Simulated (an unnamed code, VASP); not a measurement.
## One calculation of Sn, two programs

```
Sn
1.0
     2.61359    0.00000    0.00000
    -1.30680    2.26344    0.00000
     0.00000    0.00000    4.12556
Sn
2
Cartesian
  0.0000 1.5090 1.0314
  1.3068 0.7545 3.0942
```

Alike in both runs: task relaxation of cell and atoms; functional r2SCAN; k mesh 12 × 12 × 6; occupations gaussian, width 0.1 eV; no spin polarisation.

|  | VASP | unnamed code |
| --- | --- | --- |
| version | VASP 6.6.1 | unnamed code |
| potentials or method | VASP PAW PBE potentials, release 64 (Sn_d), cutoff 600 eV | scalar-relativistic, plane waves, PAW |
| valence electrons in the cell | 28 | 28 |

```csv
,VASP,unnamed code,unnamed code less VASP
"gap on the k mesh at the Fermi level, each at its own relaxed structure (eV)",none,none,-
relaxed volume (Å³/atom),26.83,26.92,+0.089
relaxed cell length with the largest relative difference (Å),3.378,3.386,+0.0078
```

VASP's potentials were made for PBE, not for r2SCAN. A gap of «none» marks a metal or a gap that the smearing closes.

Noted on VASP's run: the volume moved by over 15 %.

Cost of the runs:

- unnamed code: 64 s of wall time on 1 thread of an Arm Neoverse V2, started by `dft run input.yaml --threads 1 --pin off --max-ram 2560MiB --backend cpu --events-out ev --progress --plain --runs-dir out`.

Each time is that of a single run on a host shared with other jobs, which can slow it. The unnamed code's time covers its whole relaxation, of 12 steps. The unnamed code was a development build. These times show the scale of the cost.
